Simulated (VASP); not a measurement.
# Ti3Al (P-6m2) in VASP: further runs

Ti3Al is run at these levels: LDA; tasks: single point.

Everything below comes from runs of VASP 6.6.1. Logs are shortened: lines on timing, memory, paths and dates and some standing lists are left out, and cuts for length are marked.

### 1 The cell of the first run

The structure is hexagonal, space group P-6m2 (No. 187). Conventional cell: a = 2.861 Å, b = 2.861 Å, c = 9.051 Å, α = 90.00°, β = 90.00°, γ = 120.00°. Ti (site symmetry -6m2) has 12 Ti at 2.79 to 2.86 Å within 3.7 Å. Ti (site symmetry 3m) has 9 Ti at 2.79 to 2.86 Å and 3 Al at 2.81 Å within 3.7 Å. Within 3.7 Å of Al (site symmetry -6m2) lie 6 Ti at 2.81 Å and 6 Al at 2.86 Å.

### 2 Single point, LDA, collinear spin (16.04 Å³/atom)

Input file INCAR:

```
PREC     = Accurate       # precision mode
ENCUT    = 520            # plane-wave cutoff, eV
EDIFF    = 1E-6           # SCF threshold, eV
ISMEAR   = 0              # smearing method
SIGMA    = 0.15           # smearing width, eV
LREAL    = F              # projectors in reciprocal space
LASPH    = T              # aspherical terms in the spheres
NELM     = 150            # most SCF steps
ALGO     = Fast           # electronic algorithm
ISIF     = 2              # what is computed and relaxed
LWAVE    = F              # write WAVECAR
LCHARG   = F              # write CHGCAR
ISPIN    = 2              # spin polarisation
MAGMOM   = 1 1 1 0        # initial moments
LORBIT   = 11             # projections on sites
NUPDOWN  = 3.0            # fixed moment
LMAXMIX  = 4              # l up to which the mixer works
GGA      = CA             # functional
NBANDS   = 32             # bands
```

Input file KPOINTS:

```
Automatic mesh
0
Gamma
  18 18 6
```

Input file POSCAR:

```
Ti3Al
1.0
    2.8609400878      0.0000000000      0.0000000000
   -1.4304700439      2.4776467948      0.0000000000
    0.0000000000      0.0000000000      9.0513401320
Ti Al
3 1
Direct
    0.6666666667      0.3333333333      0.0000000000
    0.3333333333      0.6666666667      0.7515223655
    0.3333333333      0.6666666667      0.2484776345
    0.6666666667      0.3333333333      0.5000000000
```

Potentials or basis: VASP PAW LDA potentials, release 64 (Ti_sv, Al).

On the command line:

```bash
$ cat potpaw_LDA.64/Ti_sv/POTCAR potpaw_LDA.64/Al/POTCAR > POTCAR
$ mpirun -np 1 vasp_std > vasp.out
```

OUTCAR:

```text
PREC = Accurate
   ENCUT = 520
   EDIFF = 1E-6
   ISMEAR = 0
   LREAL = F
   LASPH = T
   NELM = 150
   ISIF = 2
   ISPIN = 2
   LORBIT = 11
   NUPDOWN = 3.0
   GGA = CA

 ion  position               nearest neighbor table
   1  0.667  0.333  0.000-   2 2.79   3 2.79   2 2.79   3 2.79   2 2.79   3 2.79
   2  0.333  0.667  0.752-   1 2.79   1 2.79   1 2.79   4 2.81   4 2.81   4 2.81
   3  0.333  0.667  0.248-   1 2.79   1 2.79   1 2.79   4 2.81   4 2.81   4 2.81
   4  0.667  0.333  0.500-   2 2.81   3 2.81   2 2.81   3 2.81   2 2.81   3 2.81

  LATTYP: Found a hexagonal cell.
 ALAT       =     2.8609400878
 C/A-ratio  =     3.1637643062

  Lattice vectors:

 A1 = (   2.8609400878,   0.0000000000,   0.0000000000)
 A2 = (  -1.4304700439,   2.4776467948,   0.0000000000)
 A3 = (   0.0000000000,   0.0000000000,   9.0513401320)

Analysis of symmetry for initial positions (statically):
=====================================================================
 Subroutine PRICEL returns:
 Original cell was already a primitive cell.

 Routine SETGRP: Setting up the symmetry group for a
 hexagonal supercell.

 Subroutine GETGRP returns: Found 12 space group operations
 (whereof 12 operations were pure point group operations)
 out of a pool of 24 trial point group operations.

The static configuration has the point symmetry D_3h.

Analysis of symmetry for dynamics (positions and initial velocities):
=====================================================================
 Subroutine PRICEL returns:
 Original cell was already a primitive cell.

 Routine SETGRP: Setting up the symmetry group for a
 hexagonal supercell.

 Subroutine GETGRP returns: Found 12 space group operations
 (whereof 12 operations were pure point group operations)
 out of a pool of 24 trial point group operations.

The dynamic configuration has the point symmetry D_3h.

Analysis of structural, dynamic, and magnetic symmetry:
=====================================================================
 Subroutine PRICEL returns:
 Original cell was already a primitive cell.

 Routine SETGRP: Setting up the symmetry group for a
 hexagonal supercell.

 Subroutine GETGRP returns: Found 12 space group operations
 (whereof 12 operations were pure point group operations)
 out of a pool of 24 trial point group operations.

The overall configuration has the point symmetry D_3h.

 Subroutine INISYM returns: Found 12 space group operations
 (whereof 12 operations are pure point group operations),
 and found     1 'primitive' translations

----------------------------------------------------------------------------------------

                                     Primitive cell

  volume of cell :      64.1595

  direct lattice vectors                    reciprocal lattice vectors
     2.860940088  0.000000000  0.000000000     0.349535457  0.201804390  0.000000000
    -1.430470044  2.477646795  0.000000000     0.000000000  0.403608780  0.000000000
     0.000000000  0.000000000  9.051340132     0.000000000  0.000000000  0.110480877

  length of vectors
     2.860940088  2.860940088  9.051340132     0.403608780  0.403608780  0.110480877

  position of ions in fractional coordinates (direct lattice)
     0.666666667  0.333333333  0.000000000
     0.333333333  0.666666667  0.751522366
     0.333333333  0.666666667  0.248477634
     0.666666667  0.333333333  0.500000000

  ion indices of the primitive-cell ions
   primitive index   ion index
                 1           1
                 2           2
                 3           3
                 4           4

----------------------------------------------------------------------------------------

 KPOINTS: Automatic mesh

Automatic generation of k-mesh.
 Grid dimensions read from file:
 generate k-points for:   18   18    6

 Generating k-lattice:

  Cartesian coordinates                     Fractional coordinates (reciprocal lattice)
     0.019418636  0.011211355  0.000000000     0.055555556  0.000000000  0.000000000
     0.000000000  0.022422710  0.000000000     0.000000000  0.055555556  0.000000000
     0.000000000  0.000000000  0.018413480     0.000000000  0.000000000  0.166666667

  Length of vectors
     0.022422710  0.022422710  0.018413480

  Shift w.r.t. Gamma in fractional coordinates (k-lattice)
     0.000000000  0.000000000  0.000000000

 Subroutine IBZKPT returns following result:
 ===========================================

 Found    148 irreducible k-points:

 Following reciprocal coordinates:
            Coordinates               Weight
  0.000000  0.000000  0.000000      1.000000
  0.055556  0.000000  0.000000      6.000000
  0.111111  0.000000  0.000000      6.000000
  0.166667  0.000000  0.000000      6.000000
  0.222222  0.000000  0.000000      6.000000
  0.277778  0.000000  0.000000      6.000000
[... 16 lines left out ...]
  0.333333  0.111111  0.000000     12.000000
  0.388889  0.111111  0.000000     12.000000
 [... further k-points ...]
   k-points           NKPTS =    148   k-points in BZ     NKDIM =    148   number of bands    NBANDS=     32
   number of dos      NEDOS =    301   number of ions     NIONS =      4
   total plane-waves  NPLWV =  40320
   dimension x,y,z NGX =    24 NGY =   24 NGZ =   70
   dimension x,y,z NGXF=    48 NGYF=   48 NGZF=  140
   ions per type =               3   1
   NGX,Y,Z   is equivalent  to a cutoff of  13.95, 13.95, 12.86 a.u.
   NGXF,Y,Z  is equivalent  to a cutoff of  27.89, 27.89, 25.71 a.u.
 SYSTEM =  unknown system
   PREC   = accura    normal or accurate (medium, high low for compatibility)
   ISTART =      0    job   : 0-new  1-cont  2-samecut
   ICHARG =      2    charge: 1-file 2-atom 10-const
   ISPIN  =      2    spin polarized calculation?
   LNONCOLLINEAR =      F non collinear calculations
   LSORBIT =      F    spin-orbit coupling
   LASPH  =      T    aspherical Exc in radial PAW
   ENCUT  =  520.0 eV  38.22 Ry    6.18 a.u.   5.32  5.32 16.83*2*pi/ulx,y,z
   NELM   =    150;   NELMIN=  2; NELMDL= -5     # of ELM steps
   EDIFF  = 0.1E-05   stopping-criterion for ELM
   LREAL  =      F    real-space projection
   EDIFFG = 0.1E-04   stopping-criterion for IOM
   NSW    =      0    number of steps for IOM
   IBRION =     -1    ionic relax: 0-MD 1-quasi-New 2-CG
   NFREE  =      0    steps in history (QN), initial steepest desc. (CG)
   ISIF   =      2    stress and relaxation
   ISYM   =      2    0-nonsym 1-usesym 2-fastsym
   POTIM  = 0.5000    time-step for ionic-motion
   TEBEG  =    0.0;   TEEND  =   0.0 temperature during run
   PSTRESS=    0.0 pullay stress
   NELECT =      39.0000    total number of electrons
   NUPDOWN=       3.0000    fix difference up-down
   EMIN   =  10.00;   EMAX   =-10.00  energy-range for DOS
   EFERMI =   0.00;   METHOD = LEGACY
   ISMEAR =     0;   SIGMA  =   0.15  broadening in eV -4-tet -1-fermi 0-gaus
   EFERMI_NEDOS =   21; number of points for ismear=-14 and -15
   IALGO  =     68    algorithm
   IMIX   =      4    mixing-type and parameters
     AMIX     =   0.40;   BMIX     =  1.00
     AMIX_MAG =   1.60;   BMIX_MAG =  1.00
  volume/ion in A,a.u.               =      16.04       108.24
  Fermi-wavevector in a.u.,A,eV,Ry     =   1.386786  2.620645 26.166378  1.923175
  Thomas-Fermi vector in A             =   2.511069
   LORBIT       =     11    0 simple, 1 ext, 2 COOP (PROOUT), +10 PAW based schemes
   GGA     = CA    functional components
   LHFCALC =     F    Hartree Fock is set to
   AEXX    =    0.0000 exact exchange contribution
   IVDW    =     0    specifies the selected vdW correction
   LEPSILON=     F    determine dielectric tensor
   LRPA    =     F    only Hartree local field effects (RPA)
 spin polarized calculation
 RMM-DIIS sequential band-by-band and
 Gauss-broadening in eV      SIGMA  =   0.15
  energy-cutoff  :      520.00
  volume of cell :       64.16
 maximum number of plane-waves:      1756
 NGX is ok and might be reduce to    24

 number of electron      39.0000007 magnetization       3.0000000

 Free energy of the ion-electron system (eV)
  ---------------------------------------------------
  ext. energy  EPLUGINS =         0.00000000
  ---------------------------------------------------
  free energy    TOTEN  =       -29.74984801 eV

  energy without entropy =      -29.68955604  energy(sigma->0) =      -29.71970202

 E-fermi :   8.1509     XC(G=0): -11.7269

 val. band max:        8.9074324561   @ k =   0.3333   0.1667   0.5000
 cond. band min:       8.1545131964   @ k =   0.3333   0.1667   0.5000
 fundamental gap:     -0.7529192597
 Fermi energy:         8.9101452907

 spin component 1

 k-point     1 :       0.0000    0.0000    0.0000
  band No.  band energies     occupation
      1     -47.5862      1.00000
      2     -47.5433      1.00000
      3     -47.4161      1.00000
      4     -24.5218      1.00000
      5     -24.2347      1.00000
      6     -23.8657      1.00000
[... 23 lines left out ...]
     30      11.7705      0.00000
     31      11.7705      0.00000

 k-point     2 :       0.0556    0.0000    0.0000
  band No.  band energies     occupation
      1     -47.5822      1.00000
      2     -47.5402      1.00000
      3     -47.4139      1.00000
      4     -24.5151      1.00000
      5     -24.2347      1.00000
      6     -23.8839      1.00000
[... 740 lines left out ...]
 k-point    24 :       0.3889    0.1111    0.0000
  band No.  band energies     occupation
      1     -47.4447      1.00000
      2     -47.4381      1.00000
      3     -47.3475      1.00000
      4     -24.5003      1.00000
      5     -24.4976      1.00000
      6     -24.3910      1.00000
[... 23 lines left out ...]
     30      12.6581      0.00000
     31      13.2268      0.00000

 [... further k-points ...]

 spin component 2

 k-point     1 :       0.0000    0.0000    0.0000
  band No.  band energies     occupation
      1     -47.0405      1.00000
      2     -46.9448      1.00000
      3     -46.8877      1.00000
      4     -23.9850      1.00000
      5     -23.6490      1.00000
      6     -23.3219      1.00000
[... 23 lines left out ...]
     30      12.3068      0.00000
     31      12.3068      0.00000

 k-point     2 :       0.0556    0.0000    0.0000
  band No.  band energies     occupation
      1     -47.0364      1.00000
      2     -46.9416      1.00000
      3     -46.8855      1.00000
      4     -23.9783      1.00000
      5     -23.6499      1.00000
      6     -23.3377      1.00000
[... 740 lines left out ...]
 k-point    24 :       0.3889    0.1111    0.0000
  band No.  band energies     occupation
      1     -46.8903      1.00000
      2     -46.8400      1.00000
      3     -46.8284      1.00000
      4     -23.9786      1.00000
      5     -23.9199      1.00000
      6     -23.8021      1.00000
[... 23 lines left out ...]
     30      13.2552      0.00000
     31      13.7608      0.00000

 [... further k-points ...]

 [bands above 31 left out]

------------------------ aborting loop because EDIFF is reached ----------------------------------------

  FORCE on cell =-STRESS in cart. coord.  units (eV):
  Direction    XX          YY          ZZ          XY          YZ          ZX
  --------------------------------------------------------------------------------------
  -------------------------------------------------------------------------------------
  Total        0.1002324      0.1002324      1.9720755      0.0000000     -0.0000000      0.0000000
  in kB        2.5029813      2.5029813     49.2462396      0.0000000     -0.0000000      0.0000000
  external PRESSURE =      18.0840674 kB  Pullay stress =       0.0000000 kB

 VOLUME and BASIS-vectors are now :
 -----------------------------------------------------------------------------
  energy-cutoff  :      520.00
  volume of cell :       64.16
      direct lattice vectors                 reciprocal lattice vectors
     2.860940088  0.000000000  0.000000000     0.349535457  0.201804390  0.000000000
    -1.430470044  2.477646795  0.000000000     0.000000000  0.403608780  0.000000000
     0.000000000  0.000000000  9.051340132     0.000000000  0.000000000  0.110480877

 POSITION                                       TOTAL-FORCE (eV/Angst)
 -----------------------------------------------------------------------------------
      1.43047      0.82588      0.00000         0.000000      0.000000      0.000000
     -0.00000      1.65176      6.80228        -0.000000     -0.000000     -0.310951
     -0.00000      1.65176      2.24906        -0.000000     -0.000000      0.310951
      1.43047      0.82588      4.52567         0.000000     -0.000000      0.000000
 -----------------------------------------------------------------------------------
    total drift:                                0.000000     -0.000000      0.000000

  FREE ENERGIE OF THE ION-ELECTRON SYSTEM (eV)
  ---------------------------------------------------
  free  energy   TOTEN  =       -29.7498480102 eV

  energy  without entropy=      -29.6895560382  energy(sigma->0) =      -29.71970202

 total charge

# of ion       s       p       d       tot
------------------------------------------
    1        2.271   6.131   1.995  10.397
    2        2.248   6.135   1.979  10.362
    3        2.248   6.135   1.979  10.362
    4        0.445   0.390   0.000   0.835
--------------------------------------------------
tot          7.213  18.791   5.952  31.957

 magnetization (x)

# of ion       s       p       d       tot
------------------------------------------
    1        0.003   0.061   0.519   0.583
    2        0.010   0.052   0.665   0.727
    3        0.010   0.052   0.665   0.727
    4        0.005   0.033   0.000   0.038
--------------------------------------------------
tot          0.028   0.198   1.850   2.076
```

Run time: 17 min. Hardware: 1 thread of AMD EPYC 9R45 (Zen 5), shared host; peak memory 0.46 GiB.

Results:

```
Free energy                                           : -29.7498 eV
Pressure                                              : 1.8 GPa
Largest force                                         : 0.311 eV/Å
Net moment                                            : 3.00 μB per cell
Site moments                                          : Ti +0.58, +0.73 (each value once); Al +0.04 μB
Valence electrons inside the program's atomic spheres : Ti 10.40, 10.36 (each value once); Al 0.83
```

Forces in eV/Å, atoms in the order of the input:
```
Ti   0.000  0.000  0.000
Ti   0.000  0.000 -0.311
Ti   0.000  0.000  0.311
Al   0.000  0.000  0.000
```

Caveat: the total moment is fixed, so each spin has its own Fermi level and the state may be an excited one.

### 3 Single point, LDA, collinear spin (17.48 Å³/atom)

This run uses another cell than the first one, of 17.48 Å³/atom.

Input file INCAR:

```
ALGO = Normal ; EDIFF = 1E-6
ENCUT = 520 ; GGA = CA
ISIF = 2 ; ISMEAR = 0
ISPIN = 2 ; LASPH = True
LCHARG = False ; LMAXMIX = 4
LORBIT = 11 ; LREAL = False
LWAVE = False ; MAGMOM = 0.833 0.833 0.833 0
NBANDS = 32 ; NELM = 150
NUPDOWN = 2.5 ; PREC = Accurate
SIGMA = 0.15
```

Input file KPOINTS:

```
k-points
0
Gamma
  18 18 6
```

Input file POSCAR:

```
Ti3Al
1.0
    2.9442887422      0.0000000000      0.0000000000
   -1.4721443711      2.5498288469      0.0000000000
    0.0000000000      0.0000000000      9.3150356298
Ti Al
3 1
Direct
    0.6666666667      0.3333333333      0.0000000000
    0.3333333333      0.6666666667      0.7515223655
    0.3333333333      0.6666666667      0.2484776345
    0.6666666667      0.3333333333      0.5000000000
```

Potentials or basis: VASP PAW LDA potentials, release 64 (Ti_sv, Al).

On the command line:

```bash
$ cat potpaw_LDA.64/Ti_sv/POTCAR potpaw_LDA.64/Al/POTCAR > POTCAR
$ mpirun -np 1 vasp_std > vasp.out
```

It took 15 min on 1 thread of Oxide Virtual Turin-like, shared host; peak memory 0.48 GiB.

The run converged. Its results:

- Free energy: -29.7970 eV
- Pressure: -7.8 GPa
- Largest force: 0.158 eV/Å
- Net moment: 2.50 μB per cell
- Site moments: Ti +0.45, +0.61 (each value once); Al +0.03 μB
- Valence electrons inside the program's atomic spheres: Ti 10.28, 10.26 (each value once); Al 0.80

Forces on the atoms (eV/Å):
```
Ti   0.000  0.000  0.000
Ti   0.000  0.000 -0.158
Ti   0.000  0.000  0.158
Al   0.000  0.000  0.000
```

Stress tensor (GPa, compression positive):
```
-8.45  0.00  0.00
 0.00 -8.45  0.00
 0.00  0.00 -6.39
```

Caveat: the cell stands under tension; the total moment is fixed, so each spin has its own Fermi level and the state may be an excited one.
